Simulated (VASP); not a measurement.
# Te (P3_121) in VASP: single point with PBE+D3(BJ)

Aim: the single point of Te with PBE+D3(BJ).

All numbers are computed with VASP 6.6.1; they aren't measurements. Logs are shortened: lines on timing, memory, paths and dates and some standing lists are left out, and cuts for length are marked.

## Step 1: The cell of the first run

Symmetry: P3_121, No. 152, trigonal system. Conventional cell: a = 4.454 Å, b = 4.454 Å, c = 5.924 Å, α = 90.00°, β = 90.00°, γ = 120.00°. Within 3.8 Å of Te (site symmetry 2) lie 6 Te at 2.90 to 3.44 Å.

## Step 2: Single point, PBE+D3(BJ)

File INCAR:

```
ALGO = Normal
EDIFF = 1E-6
ENCUT = 500
GGA = PE
GGA_COMPAT = F
ISIF = 2
ISMEAR = 0
IVDW = 12
LASPH = T
LCHARG = F
LREAL = F
LWAVE = F
NBANDS = 16
NELM = 120
PREC = Accurate
SIGMA = 0.01
```

File KPOINTS:

```
k-points
0
Gamma
  9 9 6
```

File POSCAR:

```
Te
1.0
    4.4540000000      0.0000000000      0.0000000000
   -2.2270000000      3.8572771485      0.0000000000
    0.0000000000      0.0000000000      5.9240000000
Te
3
Direct
    0.2751402205      0.0000000000      0.3333333333
    0.0000000000      0.2751402205      0.6666666667
    0.7248597795      0.7248597795      0.0000000000
```

Potentials or basis: VASP PAW PBE potentials, release 64 (Te).

Started as:

```
$ cat potpaw_PBE.64/Te/POTCAR > POTCAR
$ mpirun -np 1 vasp_std > vasp.out
```

OUTCAR:

```text
EDIFF = 1E-6
   ENCUT = 500
   GGA = PE
   ISIF = 2
   ISMEAR = 0
   IVDW = 12
   LASPH = T
   LREAL = F
   NELM = 120
   PREC = Accurate
 IVDW          = 12

 ion  position               nearest neighbor table
   1  0.275  0.000  0.333-   3 2.90   2 2.90   3 3.44   3 3.44   2 3.44   2 3.44
   2  0.000  0.275  0.667-   3 2.90   1 2.90   3 3.44   3 3.44   1 3.44   1 3.44
   3  0.725  0.725  0.000-   1 2.90   2 2.90   1 3.44   2 3.44   2 3.44   1 3.44

  LATTYP: Found a hexagonal cell.
 ALAT       =     4.4540000000
 C/A-ratio  =     1.3300404131

  Lattice vectors:

 A1 = (   4.4540000000,   0.0000000000,   0.0000000000)
 A2 = (  -2.2270000000,   3.8572771485,   0.0000000000)
 A3 = (   0.0000000000,   0.0000000000,   5.9240000000)

Analysis of symmetry for initial positions (statically):
=====================================================================
 Subroutine PRICEL returns:
 Original cell was already a primitive cell.

 Routine SETGRP: Setting up the symmetry group for a
 hexagonal supercell.

 Subroutine GETGRP returns: Found  6 space group operations
 (whereof  2 operations were pure point group operations)
 out of a pool of 24 trial point group operations.

The static configuration has the point symmetry C_2 .
 The point group associated with its full space group is D_3 .

Analysis of symmetry for dynamics (positions and initial velocities):
=====================================================================
 Subroutine PRICEL returns:
 Original cell was already a primitive cell.

 Routine SETGRP: Setting up the symmetry group for a
 hexagonal supercell.

 Subroutine GETGRP returns: Found  6 space group operations
 (whereof  2 operations were pure point group operations)
 out of a pool of 24 trial point group operations.

The dynamic configuration has the point symmetry C_2 .
 The point group associated with its full space group is D_3 .

 Subroutine INISYM returns: Found  6 space group operations
 (whereof  2 operations are pure point group operations),
 and found     1 'primitive' translations

----------------------------------------------------------------------------------------

                                     Primitive cell

  volume of cell :     101.7762

  direct lattice vectors                    reciprocal lattice vectors
     4.454000000  0.000000000  0.000000000     0.224517288  0.129625117  0.000000000
    -2.227000000  3.857277149  0.000000000     0.000000000  0.259250233  0.000000000
     0.000000000  0.000000000  5.924000000     0.000000000  0.000000000  0.168804862

  length of vectors
     4.454000000  4.454000000  5.924000000     0.259250233  0.259250233  0.168804862

  position of ions in fractional coordinates (direct lattice)
     0.275140220  0.000000000  0.333333333
     0.000000000  0.275140220  0.666666667
     0.724859780  0.724859780  0.000000000

  ion indices of the primitive-cell ions
   primitive index   ion index
                 1           1
                 2           2
                 3           3

----------------------------------------------------------------------------------------

 KPOINTS: k-points

Automatic generation of k-mesh.
 Grid dimensions read from file:
 generate k-points for:    9    9    6

 Generating k-lattice:

  Cartesian coordinates                     Fractional coordinates (reciprocal lattice)
     0.024946365  0.014402791  0.000000000     0.111111111  0.000000000  0.000000000
     0.000000000  0.028805581  0.000000000     0.000000000  0.111111111  0.000000000
     0.000000000  0.000000000  0.028134144     0.000000000  0.000000000  0.166666667

  Length of vectors
     0.028805581  0.028805581  0.028134144

  Shift w.r.t. Gamma in fractional coordinates (k-lattice)
     0.000000000  0.000000000  0.000000000

 Subroutine IBZKPT returns following result:
 ===========================================

 Found     62 irreducible k-points:

 Following reciprocal coordinates:
            Coordinates               Weight
  0.000000  0.000000  0.000000      1.000000
  0.111111  0.000000  0.000000      6.000000
  0.222222 -0.000000  0.000000      6.000000
  0.333333  0.000000  0.000000      6.000000
  0.444444 -0.000000  0.000000      6.000000
  0.111111  0.111111  0.000000      6.000000
[... 16 lines left out ...]
  0.222222  0.111111  0.166667     12.000000
 -0.111111  0.333333  0.166667     12.000000
 [... further k-points ...]
   k-points           NKPTS =     62   k-points in BZ     NKDIM =     62   number of bands    NBANDS=     16
   number of dos      NEDOS =    301   number of ions     NIONS =      3
   total plane-waves  NPLWV =  49152
   dimension x,y,z NGX =    32 NGY =   32 NGZ =   48
   dimension x,y,z NGXF=    64 NGYF=   64 NGZF=   96
   ions per type =               3
   NGX,Y,Z   is equivalent  to a cutoff of  11.94, 11.94, 13.47 a.u.
   NGXF,Y,Z  is equivalent  to a cutoff of  23.89, 23.89, 26.94 a.u.
 SYSTEM =  unknown system
   PREC   = accura    normal or accurate (medium, high low for compatibility)
   ISTART =      0    job   : 0-new  1-cont  2-samecut
   ICHARG =      2    charge: 1-file 2-atom 10-const
   ISPIN  =      1    spin polarized calculation?
   LNONCOLLINEAR =      F non collinear calculations
   LSORBIT =      F    spin-orbit coupling
   LASPH  =      T    aspherical Exc in radial PAW
   ENCUT  =  500.0 eV  36.75 Ry    6.06 a.u.   8.12  8.12 10.80*2*pi/ulx,y,z
   NELM   =    120;   NELMIN=  2; NELMDL= -5     # of ELM steps
   EDIFF  = 0.1E-05   stopping-criterion for ELM
   LREAL  =      F    real-space projection
   EDIFFG = 0.1E-04   stopping-criterion for IOM
   NSW    =      0    number of steps for IOM
   IBRION =     -1    ionic relax: 0-MD 1-quasi-New 2-CG
   NFREE  =      0    steps in history (QN), initial steepest desc. (CG)
   ISIF   =      2    stress and relaxation
   ISYM   =      2    0-nonsym 1-usesym 2-fastsym
   POTIM  = 0.5000    time-step for ionic-motion
   TEBEG  =    0.0;   TEEND  =   0.0 temperature during run
   PSTRESS=    0.0 pullay stress
   NELECT =      18.0000    total number of electrons
   NUPDOWN=      -1.0000    fix difference up-down
   EMIN   =  10.00;   EMAX   =-10.00  energy-range for DOS
   EFERMI =   0.00;   METHOD = LEGACY
   ISMEAR =     0;   SIGMA  =   0.01  broadening in eV -4-tet -1-fermi 0-gaus
   EFERMI_NEDOS =   21; number of points for ismear=-14 and -15
   IALGO  =     38    algorithm
   IMIX   =      4    mixing-type and parameters
     AMIX     =   0.40;   BMIX     =  1.00
     AMIX_MAG =   1.60;   BMIX_MAG =  1.00
  volume/ion in A,a.u.               =      33.93       228.94
  Fermi-wavevector in a.u.,A,eV,Ry     =   0.918933  1.736531 11.489263  0.844437
  Thomas-Fermi vector in A             =   2.044070
   LORBIT       =      0    0 simple, 1 ext, 2 COOP (PROOUT), +10 PAW based schemes
   GGA     = PE    functional components
   LHFCALC =     F    Hartree Fock is set to
   AEXX    =    0.0000 exact exchange contribution
   IVDW    =    12    specifies the selected vdW correction
   LEPSILON=     F    determine dielectric tensor
   LRPA    =     F    only Hartree local field effects (RPA)
 non-spin polarized calculation
 Gauss-broadening in eV      SIGMA  =   0.01
  energy-cutoff  :      500.00
  volume of cell :      101.78
 maximum number of plane-waves:      2612
   NGX = 17   NGY = 17   NGZ = 21

 number of electron      17.9999999 magnetization

 Free energy of the ion-electron system (eV)
  ---------------------------------------------------
  ext. energy  EPLUGINS =         0.00000000
  ---------------------------------------------------
  free energy    TOTEN  =        -9.42397941 eV

  energy without entropy =       -9.42397941  energy(sigma->0) =       -9.42397941

 E-fermi :   6.0494     XC(G=0):  -9.0818

 val. band max:        5.9754364246   @ k =   0.3333   0.3333   0.5000
 cond. band min:       6.1479318145   @ k =   0.3333   0.3333   0.5000
 fundamental gap:      0.1724953898
 Fermi energy:         6.0493596205

 k-point     1 :       0.0000    0.0000    0.0000
  band No.  band energies     occupation
      1      -7.6011      2.00000
      2      -4.3400      2.00000
      3      -4.3400      2.00000
      4       2.9465      2.00000
      5       3.2716      2.00000
      6       3.2716      2.00000
[... 8 lines left out ...]
     15      12.0144      0.00000
     16      12.1795      0.00000

 k-point     2 :       0.1111    0.0000    0.0000
  band No.  band energies     occupation
      1      -7.5151      2.00000
      2      -4.3653      2.00000
      3      -4.3190      2.00000
      4       2.3057      2.00000
      5       2.8208      2.00000
      6       3.0427      2.00000
[... 8 lines left out ...]
     15      12.0225      0.00000
     16      12.2839      0.00000

 k-point     3 :       0.2222   -0.0000    0.0000
  band No.  band energies     occupation
      1      -7.2676      2.00000
      2      -4.4845      2.00000
      3      -4.2601      2.00000
      4       1.5147      2.00000
      5       2.2332      2.00000
      6       2.6491      2.00000
[... 8 lines left out ...]
     15      12.2365      0.00000
     16      12.9372      0.00000

 k-point     4 :       0.3333    0.0000    0.0000
  band No.  band energies     occupation
      1      -6.9006      2.00000
      2      -4.7577      2.00000
      3      -4.1847      2.00000
      4       1.1577      2.00000
      5       1.7783      2.00000
      6       2.3322      2.00000
[... 8 lines left out ...]
     15      12.9944      0.00000
     16      13.9009      0.00000
[... 324 lines left out ...]
 k-point    22 :       0.1111    0.1111    0.1667
  band No.  band energies     occupation
      1      -7.2527      2.00000
      2      -5.1574      2.00000
      3      -3.5995      2.00000
      4       1.8636      2.00000
      5       2.1420      2.00000
      6       3.0623      2.00000
[... 8 lines left out ...]
     15      12.1897      0.00000
     16      12.4427      0.00000

 k-point    23 :       0.2222    0.1111    0.1667
  band No.  band energies     occupation
      1      -6.9536      2.00000
      2      -5.0417      2.00000
      3      -3.9254      2.00000
      4       1.4777      2.00000
      5       1.8936      2.00000
      6       2.8865      2.00000
[... 8 lines left out ...]
     15      12.6304      0.00000
     16      12.9992      0.00000

 k-point    24 :      -0.1111    0.3333    0.1667
  band No.  band energies     occupation
      1      -6.9439      2.00000
      2      -5.1337      2.00000
      3      -3.7806      2.00000
      4       1.1479      2.00000
      5       1.7468      2.00000
      6       2.6276      2.00000
[... 8 lines left out ...]
     15      13.1147      0.00000
     16      13.6819      0.00000

 [... further k-points ...]

------------------------ aborting loop because EDIFF is reached ----------------------------------------

 Edisp (eV)   -1.29126

 E8    (eV) :    -0.5929

  FORCE on cell =-STRESS in cart. coord.  units (eV):
  Direction    XX          YY          ZZ          XY          YZ          ZX
  --------------------------------------------------------------------------------------
  -------------------------------------------------------------------------------------
  Total      -0.93658    -0.93658    -0.73142    -0.00000    -0.00000    -0.00000
  in kB     -14.74378   -14.74378   -11.51406    -0.00000    -0.00000    -0.00000
  external pressure =      -13.67 kB  Pullay stress =        0.00 kB

 VOLUME and BASIS-vectors are now :
 -----------------------------------------------------------------------------
  energy-cutoff  :      500.00
  volume of cell :      101.78
      direct lattice vectors                 reciprocal lattice vectors
     4.454000000  0.000000000  0.000000000     0.224517288  0.129625117  0.000000000
    -2.227000000  3.857277149  0.000000000     0.000000000  0.259250233  0.000000000
     0.000000000  0.000000000  5.924000000     0.000000000  0.000000000  0.168804862

 POSITION                                       TOTAL-FORCE (eV/Angst)
 -----------------------------------------------------------------------------------
      1.22547      0.00000      1.97467         0.007824     -0.000000      0.000000
     -0.61274      1.06129      3.94933        -0.003912      0.006776     -0.000000
      1.61426      2.79599      0.00000        -0.003912     -0.006776     -0.000000
 -----------------------------------------------------------------------------------
    total drift:                                0.000000     -0.000000      0.000000

  FREE ENERGIE OF THE ION-ELECTRON SYSTEM (eV)
  ---------------------------------------------------
  free  energy   TOTEN  =       -10.7152410567 eV

  energy  without entropy=      -10.7152410567  energy(sigma->0) =      -10.71524106
```

Run time: 57 s. Hardware: 1 thread of Intel Xeon 8481C, shared host; peak memory 0.26 GiB.

What came out:

* Free energy: -10.7152 eV
* Pressure: -1.4 GPa
* Largest force: 0.008 eV/Å
* Band gap on the k mesh: 0.17 eV
* Dispersion energy per atom: -0.430 eV

Forces on the atoms (eV/Å):
```
Te   0.008  0.000  0.000
Te  -0.004  0.007  0.000
Te  -0.004 -0.007  0.000
```

Caveat: spin-orbit coupling is left out, which moves the levels of the heavy elements.
